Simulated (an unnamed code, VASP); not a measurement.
## One calculation of InP, two programs

The input POSCAR:

```
InP
1.0
    0.0073262500      2.9305000000      2.9305000000
    2.9305000000      0.0073262500      2.9305000000
    2.9378262500      2.9378262500      0.0000000000
In P
1 1
Direct
    0.0000000000      0.0000000000      0.0000000000
    0.7500000000      0.7500000000      0.7500000000
```

Contents of INCAR.step1:

```
SYSTEM = InP
  PREC = Accurate
  ENCUT = 520
  ISMEAR = 0
  SIGMA = 0.05
  LREAL = .FALSE.
  LASPH = .TRUE.
  NELM = 80
  NBANDS = 16
  GGA = PE
  ALGO = Normal
  EDIFF = 1E-4
  LWAVE = .TRUE.
  LCHARG = .FALSE.
```

The input INCAR.step2:

```
SYSTEM = InP
  PREC = Accurate
  ENCUT = 520
  EDIFF = 1E-6
  ISMEAR = 0
  SIGMA = 0.05
  LREAL = .FALSE.
  LASPH = .TRUE.
  NELM = 80
  ALGO = Normal
  ISIF = 2
  LWAVE = .FALSE.
  LCHARG = .FALSE.
  METAGGA = R2SCAN
  LMIXTAU = .TRUE.
  NBANDS = 16
  ISTART = 1
```

The input KPOINTS:

```
regular mesh
0
G
  8 8 8
  0 0 0
```

Input for the unnamed code:

```yaml
crystal:
  lattice:
    - [0.00732625, 2.9305, 2.9305]
    - [2.9305, 0.00732625, 2.9305]
    - [2.93782625, 2.93782625, 0.0]
  atoms:
    - { symbol: In, position: [0.0, 0.0, 0.0] }
    - { symbol: P, position: [0.75, 0.75, 0.75] }
basis:
  ecutwfc: 500
kpoints:
  mp_grid: { grid: [8, 8, 8] }
hamiltonian:
  xc: r2scan
scf:
  occupations: { method: gaussian, width: 0.05 }
output:
  forces: true
  stress: true
  eigenvalues: true
```

Change from the starting cell: strain +0.0050 x Voigt [0, 0, 0, 0, 0, 1], atoms carried along.

Alike in both runs: task single point; functional r2SCAN; k mesh 8 × 8 × 8; occupations gaussian, width 0.05 eV; no spin polarisation.

```csv
,VASP,unnamed code
version,VASP 6.6.1,unnamed code
potentials or method,"VASP PAW PBE potentials, release 64 (In_d, P), cutoff 520 eV","scalar-relativistic, plane waves, PAW"
valence electrons in the cell,18,18
```

```tsv
	VASP	unnamed code	unnamed code less VASP
gap on the k mesh at the Fermi level (eV)	1.16	1.16	-0.004
least direct gap on the mesh (eV)	1.16	1.16	-0.004
pressure (GPa)	1.6	1.7	+0.11
traceless stress, the component that is largest in VASP (GPa)	-0.37	-0.37	-0.001
rms of the force components (eV/Å)	0.025	0.025	+0.0004
```

VASP's potentials were made for PBE, not for r2SCAN. Atom by atom the forces differ by 0.000 eV/Å (rms over components).

How long it took:

- unnamed code: 19 s of wall time on 1 thread of an AMD EPYC (Zen 3), started by `dft run input.yaml --threads 1 --pin off --max-ram 2560MiB --backend cpu --events-out ev --progress --plain --runs-dir out`.

Each run was timed once on a host shared with other jobs, which can slow it. A time includes anything else that the run computed. The unnamed code was a development build. These times show the scale of the cost.
